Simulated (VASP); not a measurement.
# Al14GaO24 (a cell with a defect) in VASP: further runs, part 2 of 2

VASP 6.6.1.

## (3) Single point, PBE

INCAR

```
PREC = Accurate ; ENCUT = 520
EDIFF = 1E-6 ; ISMEAR = -1
SIGMA = 0.01 ; LREAL = Auto
LASPH = True ; NELM = 120
ALGO = Normal ; ISIF = 2
LWAVE = False ; LCHARG = False
GGA = PE ; NBANDS = 124
NELECT = 202.0 ; GGA_COMPAT = False
```

KPOINTS

```
Automatic mesh
0
Gamma
  1 1 1
  0.25 0.25 0.25
```

POSCAR

```
Al14GaO24
1.0
    2.4039417600      1.3879164200      4.3742070900
   -4.8078835200      2.7758328500      8.7484141900
    0.0000000000     -5.5516656900      8.7484141900
Ga Al O
1 14 24
Direct
    0.8508537751      0.4129813363      0.4189984549
    0.1442653609      0.0703221922      0.0777379989
    0.3124496395      0.1836708464      0.1847661021
    0.6497035355      0.3218762223      0.8265489310
    0.8473648445      0.4248253157      0.9320132106
    0.1465362585      0.0751386615      0.5762204468
    0.3584468878      0.1842255902      0.6591660624
    0.6561550573      0.8254578169      0.3196617954
    0.8541673668      0.9314411277      0.4226287854
    0.1623506922      0.5762742765      0.0705783358
    0.3721054966      0.6535000865      0.1864912769
    0.6394990541      0.8255353978      0.8275730714
    0.8477365848      0.9266218084      0.9264316391
    0.1453386084      0.5752935837      0.5771089556
    0.3521435004      0.6761526823      0.6744734741
    0.4472008862      0.0263650734      0.3741924496
    0.9744790453      0.1092827282      0.2708932252
    0.0848255385      0.3828324459      0.2065034250
    0.7445438405      0.2221756918      0.0290939361
    0.2292153192      0.2667401485      0.4874223661
    0.5552740897      0.4906805482      0.1057063251
    0.4403730917      0.0282129064      0.8752721386
    0.9393632268      0.1206098499      0.7891577227
    0.0529544643      0.3758760270      0.7237983357
    0.7541487837      0.2055662538      0.5455947338
    0.2500377738      0.2778054878      0.9702752548
    0.5407888547      0.4734665272      0.6342416031
    0.4234374075      0.5417435918      0.3835871964
    0.9464387197      0.6303480856      0.2734206729
    0.0634041095      0.8686544647      0.2200217586
    0.7514429145      0.7226101910      0.0269660530
    0.2499485699      0.7815383377      0.4742882368
    0.5672883923      0.9678716491      0.1222931316
    0.4426996368      0.5306951680      0.8701946267
    0.9378985965      0.6280525246      0.7770745497
    0.0563040297      0.8735281081      0.7226874635
    0.7484330835      0.7232607266      0.5290444899
    0.2443113965      0.7856154568      0.9637020919
    0.5583990555      0.9663644471      0.6268033902
```

Potentials or basis: VASP PAW PBE potentials, release 64 (Ga_d, Al, O).

Launch:

```sh
> cat potpaw_PBE.64/Ga_d/POTCAR potpaw_PBE.64/Al/POTCAR potpaw_PBE.64/O/POTCAR > POTCAR
> mpirun -np 1 vasp_std > vasp.out
```

It took 2.7 min on 1 thread of Intel Xeon 8481C, shared host; peak memory 0.54 GiB.

Results (log left out):

```
Free energy   : -262.4038 eV
Largest force : 0.054 eV/Å
```

Forces on the atoms (eV/Å):
```
Ga   0.012  0.008  0.002
Al  -0.009  0.012 -0.010
Al  -0.015 -0.001  0.006
Al   0.002 -0.006 -0.011
Al   0.013 -0.009  0.009
Al   0.012  0.006 -0.014
Al   0.000  0.004  0.013
Al  -0.003 -0.003 -0.010
Al  -0.010 -0.009  0.007
Al  -0.001 -0.008 -0.017
Al   0.010 -0.005  0.009
Al   0.000 -0.001 -0.011
Al  -0.002  0.003  0.012
Al  -0.005 -0.011 -0.007
Al  -0.003 -0.001  0.013
O    0.001 -0.010 -0.003
O    0.009 -0.004  0.017
O    0.028  0.036 -0.028
O    0.007 -0.004 -0.006
O    0.019  0.001  0.032
O   -0.003  0.012  0.013
O   -0.004 -0.002 -0.002
O    0.000 -0.003  0.002
O   -0.002  0.000  0.003
O    0.010 -0.043 -0.024
O    0.006  0.009 -0.005
O   -0.010 -0.022  0.014
O   -0.038  0.010 -0.019
O   -0.020  0.027  0.020
O    0.008  0.008 -0.005
O    0.000 -0.003  0.002
O   -0.006  0.007 -0.003
O   -0.003 -0.001 -0.004
O   -0.006  0.004  0.005
O   -0.007 -0.003 -0.001
O    0.001  0.004  0.004
O    0.002 -0.003  0.008
O    0.002  0.004 -0.002
O    0.006 -0.003 -0.006
```

Levels at points of the mesh, in eV from the Fermi level:
```
           k point  band 97  band 98  band 99  band 100  band 101  band 102  band 103  band 104  band 105  band 106
(0.25, 0.25, 0.25)    -0.92    -0.83    -0.67     -0.46     -0.31      5.43      6.91      7.87      8.04      8.08
```

Caveat: the k points lie up to 1.22 Å⁻¹ apart, too coarse for converged energies, forces and pressures; the cell carries a net charge on a neutralising background, which shifts energy and pressure; the cell is charged against a uniform background, so pressure and absolute levels hang on convention.

## (4) Single point, PBE

INCAR

```
SYSTEM = Al14GaO24
PREC = Accurate
ENCUT = 520
EDIFF = 1E-6
ISMEAR = -1
SIGMA = 0.01
LREAL = Auto
LASPH = .TRUE.
NELM = 120
ALGO = Normal
ISIF = 2
LWAVE = .FALSE.
LCHARG = .FALSE.
GGA = PE
NBANDS = 124
NELECT = 202.0
GGA_COMPAT = .FALSE.
```

KPOINTS is that of step 3.

POSCAR

```
Al14GaO24
1.0
    2.4039417600      1.3879164200      4.3742070900
   -4.8078835200      2.7758328500      8.7484141900
    0.0000000000     -5.5516656900      8.7484141900
Ga Al O
1 14 24
Direct
    0.8514342546      0.4131332118      0.4193127708
    0.1448458940      0.0704740645      0.0780522896
    0.3130301069      0.1838227034      0.1850804392
    0.6502841693      0.3220280325      0.8268632017
    0.8479454208      0.4249771024      0.9323275325
    0.1471168372      0.0752905737      0.5765347016
    0.3590275416      0.1843774494      0.6594803083
    0.6567355461      0.8256096447      0.3199761153
    0.8547480555      0.9315929819      0.4229430218
    0.1629312512      0.5764260360      0.0708926486
    0.3726860418      0.6536519710      0.1868055010
    0.6400795940      0.8256872383      0.8278873396
    0.8483171684      0.9267737141      0.9267458696
    0.1459192151      0.5754453666      0.5774232466
    0.3527241455      0.6763045089      0.6747877331
    0.4477814594      0.0265169797      0.3745066903
    0.9750596368      0.1094345521      0.2712074878
    0.0854061919      0.3829842182      0.2068177182
    0.7451244583      0.2223275163      0.0294081998
    0.2297958159      0.2668920228      0.4877366869
    0.5558546906      0.4908324616      0.1060205632
    0.4409538281      0.0283647308      0.8755863702
    0.9399437745      0.1207616801      0.7894720039
    0.0535351165      0.3760278914      0.7241125574
    0.7547294238      0.2057180827      0.5459090192
    0.2506183062      0.2779574019      0.9705895222
    0.5413695015      0.4736183277      0.6345558485
    0.4240178737      0.5418954646      0.3839014667
    0.9470192968      0.6304999326      0.2737349728
    0.0639847941      0.8688063471      0.2203359880
    0.7520235007      0.7227620393      0.0272803488
    0.2505290651      0.7816901691      0.4746025428
    0.5678690323      0.9680234684      0.1226073643
    0.4432801300      0.5308470152      0.8705088930
    0.9384792158      0.6282043575      0.7773888498
    0.0568846975      0.8736799638      0.7230017032
    0.7490136825      0.7234125485      0.5293587311
    0.2448918945      0.7857673415      0.9640163114
    0.5589797125      0.9665162757      0.6271176876
```

Launch:

```sh
> cat potpaw_PBE.64/Ga_d/POTCAR potpaw_PBE.64/Al/POTCAR potpaw_PBE.64/O/POTCAR > POTCAR
> mpirun -np 1 vasp_std > vasp.out
```

Wall time 3.9 min (1 thread of Intel Xeon 8481C, shared host); peak memory 0.55 GiB.

Results (log left out):

| Quantity | Value |
| --- | --- |
| Free energy | -262.4038 eV |
| Largest force | 0.055 eV/Å |

Forces in eV/Å, atoms in the order of the input:
```
Ga   0.013  0.008  0.003
Al  -0.009  0.010 -0.011
Al  -0.015  0.000  0.003
Al   0.000 -0.006 -0.011
Al   0.012 -0.008  0.007
Al   0.012  0.005 -0.015
Al   0.001  0.004  0.013
Al  -0.003 -0.003 -0.012
Al  -0.010 -0.009  0.009
Al  -0.001 -0.007 -0.016
Al   0.009 -0.005  0.010
Al   0.001 -0.002 -0.013
Al  -0.001  0.002  0.011
Al  -0.006 -0.013 -0.007
Al  -0.002  0.000  0.011
O    0.003 -0.010 -0.002
O    0.008 -0.003  0.019
O    0.027  0.036 -0.031
O    0.007 -0.004 -0.008
O    0.017  0.001  0.032
O   -0.004  0.012  0.015
O   -0.004 -0.002 -0.003
O    0.000 -0.004  0.001
O   -0.001  0.001  0.001
O    0.009 -0.044 -0.026
O    0.006  0.010 -0.004
O   -0.010 -0.022  0.015
O   -0.036  0.010 -0.016
O   -0.021  0.026  0.020
O    0.008  0.009 -0.005
O    0.000 -0.004  0.002
O   -0.006  0.006 -0.003
O   -0.002 -0.003 -0.004
O   -0.006  0.002  0.005
O   -0.006 -0.003  0.000
O    0.001  0.004  0.003
O    0.003 -0.001  0.009
O    0.002  0.005 -0.001
O    0.007 -0.003 -0.005
```

Levels at points of the mesh, in eV from the Fermi level:
| k point | band 97 | band 98 | band 99 | band 100 | band 101 | band 102 | band 103 | band 104 | band 105 | band 106 |
| --- | --- | --- | --- | --- | --- | --- | --- | --- | --- | --- |
| (0.25, 0.25, 0.25) | -0.92 | -0.84 | -0.68 | -0.47 | -0.32 | 5.43 | 6.90 | 7.86 | 8.03 | 8.07 |

Caveat: the k points lie up to 1.22 Å⁻¹ apart, too coarse for converged energies, forces and pressures; the cell carries a net charge on a neutralising background, which shifts energy and pressure; the cell is charged against a uniform background, so pressure and absolute levels hang on convention.
